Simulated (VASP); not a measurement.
# Zn in VASP: single point with PBE

Aim: the single point of Zn with PBE.

Everything below comes from runs of VASP 6.6.1. Logs are shortened: lines on timing, memory, paths and dates and some standing lists are left out, and cuts for length are marked.

### Step 1. The cell of the first run

The cell holds a slab with vacuum, 6 atoms: a = 2.636 Å, b = 5.093 Å, c = 21.326 Å, α = 90.00°, β = 90.00°, γ = 90.00°.

### Step 2. Single point, PBE

The input, INCAR:

```
SYSTEM = Zn
PREC = Accurate
ENCUT = 520
EDIFF = 1E-7
ISMEAR = -1
SIGMA = 0.1
LREAL = .False.
LASPH = .True.
NELM = 100
ALGO = Normal
ISIF = 2
LWAVE = .False.
LCHARG = .False.
LDIPOL = .True.
IDIPOL = 3
DIPOL = 0.5 0.5 0.500
GGA = PE
NBANDS = 45
```

The input, KPOINTS:

```
Automatic mesh
0
Gamma
  14 7 1
  0 0 0
```

The input, POSCAR:

```
Zn
1.0
    2.6358129023      0.0000000000      0.0000000000
    0.0000000000      5.0929172529      0.0000000000
    0.0000000000      0.0000000000     21.3263000000
Zn
6
Direct
    0.7500000000      0.7500000000      0.3751247165
    0.2500000000      0.2500000000      0.4108033692
    0.2500000000      0.7500000000      0.4821606737
    0.7500000000      0.2500000000      0.5178393263
    0.7500000000      0.7500000000      0.5891966308
    0.2500000000      0.2500000000      0.6248752835
```

Potentials or basis: VASP PAW PBE potentials, release 64 (Zn).

Started as:

```
$ cat potpaw_PBE.64/Zn/POTCAR > POTCAR
$ mpirun -np 1 vasp_std > vasp.out
```

OUTCAR:

```text
SYSTEM = Zn
   PREC = Accurate
   ENCUT = 520
   EDIFF = 1E-7
   ISMEAR = -1
   LREAL = .False.
   LASPH = .True.
   NELM = 100
   ISIF = 2
   GGA = PE

 ion  position               nearest neighbor table
   1  0.750  0.750  0.375-   3 2.64   3 2.64   2 2.97   2 2.97   2 2.97   2 2.97
   2  0.250  0.250  0.411-   4 2.64   4 2.64   3 2.97   3 2.97   1 2.97   1 2.97   1 2.97   1 2.97

   3  0.250  0.750  0.482-   5 2.64   5 2.64   1 2.64   1 2.64   2 2.97   2 2.97   4 2.97   4 2.97
                             4 2.97   4 2.97
   4  0.750  0.250  0.518-   2 2.64   2 2.64   6 2.64   6 2.64   5 2.97   5 2.97   3 2.97   3 2.97
                             3 2.97   3 2.97
   5  0.750  0.750  0.589-   3 2.64   3 2.64   4 2.97   4 2.97   6 2.97   6 2.97   6 2.97   6 2.97

   6  0.250  0.250  0.625-   4 2.64   4 2.64   5 2.97   5 2.97   5 2.97   5 2.97

  LATTYP: Found a simple orthorhombic cell.
 ALAT       =     2.6358129023
 B/A-ratio  =     1.9321998342
 C/A-ratio  =     8.0909764048

  Lattice vectors:

 A1 = (   2.6358129023,   0.0000000000,   0.0000000000)
 A2 = (   0.0000000000,   5.0929172529,   0.0000000000)
 A3 = (   0.0000000000,   0.0000000000,  21.3263000000)

Analysis of symmetry for initial positions (statically):
=====================================================================
 Subroutine PRICEL returns:
 Original cell was already a primitive cell.

 Routine SETGRP: Setting up the symmetry group for a
 simple orthorhombic supercell.

 Subroutine GETGRP returns: Found  8 space group operations
 (whereof  2 operations were pure point group operations)
 out of a pool of  8 trial point group operations.

The static configuration has the point symmetry S_2 .
 The point group associated with its full space group is D_2h.

Analysis of symmetry for dynamics (positions and initial velocities):
=====================================================================
 Subroutine PRICEL returns:
 Original cell was already a primitive cell.

 Routine SETGRP: Setting up the symmetry group for a
 simple orthorhombic supercell.

 Subroutine GETGRP returns: Found  8 space group operations
 (whereof  2 operations were pure point group operations)
 out of a pool of  8 trial point group operations.

The dynamic configuration has the point symmetry S_2 .
 The point group associated with its full space group is D_2h.

 Subroutine INISYM returns: Found  8 space group operations
 (whereof  2 operations are pure point group operations),
 and found     1 'primitive' translations

----------------------------------------------------------------------------------------

                                     Primitive cell

  volume of cell :     286.2838

  direct lattice vectors                    reciprocal lattice vectors
     2.635812902  0.000000000  0.000000000     0.379389599  0.000000000  0.000000000
     0.000000000  5.092917253  0.000000000     0.000000000  0.196351119  0.000000000
     0.000000000  0.000000000 21.326300000     0.000000000  0.000000000  0.046890459

  length of vectors
     2.635812902  5.092917253 21.326300000     0.379389599  0.196351119  0.046890459

  position of ions in fractional coordinates (direct lattice)
     0.750000000  0.750000000  0.375124716
     0.250000000  0.250000000  0.410803369
     0.250000000  0.750000000  0.482160674
     0.750000000  0.250000000  0.517839326
     0.750000000  0.750000000  0.589196631
     0.250000000  0.250000000  0.624875284

  ion indices of the primitive-cell ions
   primitive index   ion index
                 1           1
                 2           2
                 3           3
                 4           4
                 5           5
                 6           6

----------------------------------------------------------------------------------------

 KPOINTS: Automatic mesh

Automatic generation of k-mesh.
 Grid dimensions read from file:
 generate k-points for:   14    7    1

 Generating k-lattice:

  Cartesian coordinates                     Fractional coordinates (reciprocal lattice)
     0.027099257  0.000000000  0.000000000     0.071428571  0.000000000  0.000000000
     0.000000000  0.028050160  0.000000000     0.000000000  0.142857143  0.000000000
     0.000000000  0.000000000  0.046890459     0.000000000  0.000000000  1.000000000

  Length of vectors
     0.027099257  0.028050160  0.046890459

  Shift w.r.t. Gamma in fractional coordinates (k-lattice)
     0.000000000  0.000000000  0.000000000

 Subroutine IBZKPT returns following result:
 ===========================================

 Found     32 irreducible k-points:

 Following reciprocal coordinates:
            Coordinates               Weight
  0.000000  0.000000  0.000000      1.000000
  0.071429  0.000000  0.000000      2.000000
  0.142857  0.000000  0.000000      2.000000
  0.214286  0.000000  0.000000      2.000000
  0.285714  0.000000  0.000000      2.000000
  0.357143  0.000000  0.000000      2.000000
[... 16 lines left out ...]
  0.428571  0.285714  0.000000      4.000000
  0.500000  0.285714  0.000000      2.000000
 [... further k-points ...]
   k-points           NKPTS =     32   k-points in BZ     NKDIM =     32   number of bands    NBANDS=     45
   number of dos      NEDOS =    301   number of ions     NIONS =      6
   total plane-waves  NPLWV = 128000
   dimension x,y,z NGX =    20 NGY =   40 NGZ =  160
   dimension x,y,z NGXF=    40 NGYF=   80 NGZF=  320
   ions per type =               6
   NGX,Y,Z   is equivalent  to a cutoff of  12.61, 13.06, 12.47 a.u.
   NGXF,Y,Z  is equivalent  to a cutoff of  25.23, 26.11, 24.95 a.u.
 SYSTEM =  Zn
   PREC   = accura    normal or accurate (medium, high low for compatibility)
   ISTART =      0    job   : 0-new  1-cont  2-samecut
   ICHARG =      2    charge: 1-file 2-atom 10-const
   ISPIN  =      1    spin polarized calculation?
   LNONCOLLINEAR =      F non collinear calculations
   LSORBIT =      F    spin-orbit coupling
   LASPH  =      T    aspherical Exc in radial PAW
   ENCUT  =  520.0 eV  38.22 Ry    6.18 a.u.   4.90  9.47 39.65*2*pi/ulx,y,z
   NELM   =    100;   NELMIN=  2; NELMDL= -5     # of ELM steps
   EDIFF  = 0.1E-06   stopping-criterion for ELM
   LREAL  =      F    real-space projection
   EDIFFG = 0.1E-05   stopping-criterion for IOM
   NSW    =      0    number of steps for IOM
   IBRION =     -1    ionic relax: 0-MD 1-quasi-New 2-CG
   NFREE  =      0    steps in history (QN), initial steepest desc. (CG)
   ISIF   =      2    stress and relaxation
   ISYM   =      2    0-nonsym 1-usesym 2-fastsym
   POTIM  = 0.5000    time-step for ionic-motion
   TEBEG  =    0.0;   TEEND  =   0.0 temperature during run
   PSTRESS=    0.0 pullay stress
   NELECT =      72.0000    total number of electrons
   NUPDOWN=      -1.0000    fix difference up-down
   EMIN   =  10.00;   EMAX   =-10.00  energy-range for DOS
   EFERMI =   0.00;   METHOD = LEGACY
   ISMEAR =    -1;   SIGMA  =   0.10  broadening in eV -4-tet -1-fermi 0-gaus
   EFERMI_NEDOS =   21; number of points for ismear=-14 and -15
   IALGO  =     38    algorithm
   IMIX   =      4    mixing-type and parameters
     AMIX     =   0.40;   BMIX     =  1.00
     AMIX_MAG =   1.60;   BMIX_MAG =  1.00
  volume/ion in A,a.u.               =      47.71       321.99
  Fermi-wavevector in a.u.,A,eV,Ry     =   1.033364  1.952775 14.528867  1.067842
  Thomas-Fermi vector in A             =   2.167607
   LORBIT       =      0    0 simple, 1 ext, 2 COOP (PROOUT), +10 PAW based schemes
   GGA     = PE    functional components
   LHFCALC =     F    Hartree Fock is set to
   AEXX    =    0.0000 exact exchange contribution
   IVDW    =     0    specifies the selected vdW correction
   LEPSILON=     F    determine dielectric tensor
   LRPA    =     F    only Hartree local field effects (RPA)
 non-spin polarized calculation
  energy-cutoff  :      520.00
  volume of cell :      286.28
 maximum number of plane-waves:      7763
 NGX is ok and might be reduce to    20

 number of electron      71.9999982 magnetization

 dipolmoment           0.000000      0.000000     -0.000000 electrons x Angstroem

 Free energy of the ion-electron system (eV)
  ---------------------------------------------------
  ext. energy  EPLUGINS =         0.00000000
  ---------------------------------------------------
  free energy    TOTEN  =        -5.37069556 eV

  energy without entropy =       -5.31112238  energy(sigma->0) =       -5.34090897

 E-fermi :  -1.9279     XC(G=0):  -4.5547

 val. band max:       -1.9436810604   @ k =   0.2143   0.1429   0.0000
 cond. band min:      -1.9259340083   @ k =   0.3571   0.1429   0.0000
 fundamental gap:      0.0177470522
 Fermi energy:        -1.9278901999

 k-point     1 :       0.0000    0.0000    0.0000
  band No.  band energies     occupation
      1     -11.5384      2.00000
      2     -10.2658      2.00000
      3     -10.0533      2.00000
      4     -10.0510      2.00000
      5     -10.0115      2.00000
      6      -9.8131      2.00000
[... 37 lines left out ...]
     44       2.7691      0.00000
     45       3.7418      0.00000

 k-point     2 :       0.0714    0.0000    0.0000
  band No.  band energies     occupation
      1     -11.4243      2.00000
      2     -10.2048      2.00000
      3     -10.0146      2.00000
      4     -10.0032      2.00000
      5      -9.9289      2.00000
      6      -9.8046      2.00000
[... 37 lines left out ...]
     44       2.8787      0.00000
     45       3.8477      0.00000

 k-point     3 :       0.1429    0.0000    0.0000
  band No.  band energies     occupation
      1     -11.0922      2.00000
      2     -10.0511      2.00000
      3      -9.9256      2.00000
      4      -9.8755      2.00000
      5      -9.7833      2.00000
      6      -9.7054      2.00000
[... 37 lines left out ...]
     44       3.2067      0.00000
     45       4.1649      0.00000

 k-point     4 :       0.2143    0.0000    0.0000
  band No.  band energies     occupation
      1     -10.5926      2.00000
      2      -9.9076      2.00000
      3      -9.8011      2.00000
      4      -9.7855      2.00000
      5      -9.7627      2.00000
      6      -9.6724      2.00000
[... 901 lines left out ...]
     44       3.4813      0.00000
     45       3.7238      0.00000

 k-point    23 :       0.4286    0.2857    0.0000
  band No.  band energies     occupation
      1     -10.0265      2.00000
      2     -10.0166      2.00000
      3      -9.9651      2.00000
      4      -9.9379      2.00000
      5      -9.7912      2.00000
      6      -9.7785      2.00000
[... 37 lines left out ...]
     44       3.2077      0.00000
     45       3.7606      0.00000

 k-point    24 :       0.5000    0.2857    0.0000
  band No.  band energies     occupation
      1     -10.0456      2.00000
      2     -10.0456      2.00000
      3      -9.9636      2.00000
      4      -9.9636      2.00000
      5      -9.8009      2.00000
      6      -9.8009      2.00000
[... 37 lines left out ...]
     44       3.2464      0.00000
     45       4.2703      0.00000

 [... further k-points ...]

------------------------ aborting loop because EDIFF is reached ----------------------------------------

 vacuum level on the upper side and lower side of the slab       (xc-potential included)        -0.012        -0.012

  FORCE on cell =-STRESS in cart. coord.  units (eV):
  Direction    XX          YY          ZZ          XY          YZ          ZX
  --------------------------------------------------------------------------------------
  -------------------------------------------------------------------------------------
  Total       -2.8847335     -3.2035001      2.3312874      0.0000000      0.0000000      0.0000000
  in kB      -16.1443127    -17.9282793     13.0469709      0.0000000      0.0000000      0.0000000
  external PRESSURE =      -7.0085404 kB  Pullay stress =       0.0000000 kB

 VOLUME and BASIS-vectors are now :
 -----------------------------------------------------------------------------
  energy-cutoff  :      520.00
  volume of cell :      286.28
      direct lattice vectors                 reciprocal lattice vectors
     2.635812902  0.000000000  0.000000000     0.379389599  0.000000000  0.000000000
     0.000000000  5.092917253  0.000000000     0.000000000  0.196351119  0.000000000
     0.000000000  0.000000000 21.326300000     0.000000000  0.000000000  0.046890459

 POSITION                                       TOTAL-FORCE (eV/Angst)
 -----------------------------------------------------------------------------------
      1.97686      3.81969      8.00002         0.000000      0.000000     -0.089837
      0.65895      1.27323      8.76092         0.000000      0.000000     -0.528638
      0.65895      3.81969     10.28270         0.000000     -0.000000      0.192759
      1.97686      1.27323     11.04360        -0.000000      0.000000     -0.192759
      1.97686      3.81969     12.56538         0.000000     -0.000000      0.528638
      0.65895      1.27323     13.32628         0.000000     -0.000000      0.089837
 -----------------------------------------------------------------------------------
    total drift:                               -0.000000      0.000000     -0.000000

  FREE ENERGIE OF THE ION-ELECTRON SYSTEM (eV)
  ---------------------------------------------------
  free  energy   TOTEN  =        -5.3706955554 eV

  energy  without entropy=       -5.3111223840  energy(sigma->0) =       -5.34090897

 vacuum level on the upper side and lower side of the slab         2.354         2.354
```

It took 5.6 min on 1 thread of Intel Xeon Platinum 8559C (Emerald Rapids), shared host; peak memory 0.51 GiB.

What came out:

```
Free energy            : -5.3707 eV
Largest force          : 0.529 eV/Å
Band gap on the k mesh : zero (bands 36 and 37 overlap by 2.18 eV)
```

Forces in eV/Å, atoms in the order of the input:
```
Zn   0.000  0.000 -0.090
Zn   0.000  0.000 -0.529
Zn   0.000  0.000  0.193
Zn   0.000  0.000 -0.193
Zn   0.000  0.000  0.529
Zn   0.000  0.000  0.090
```
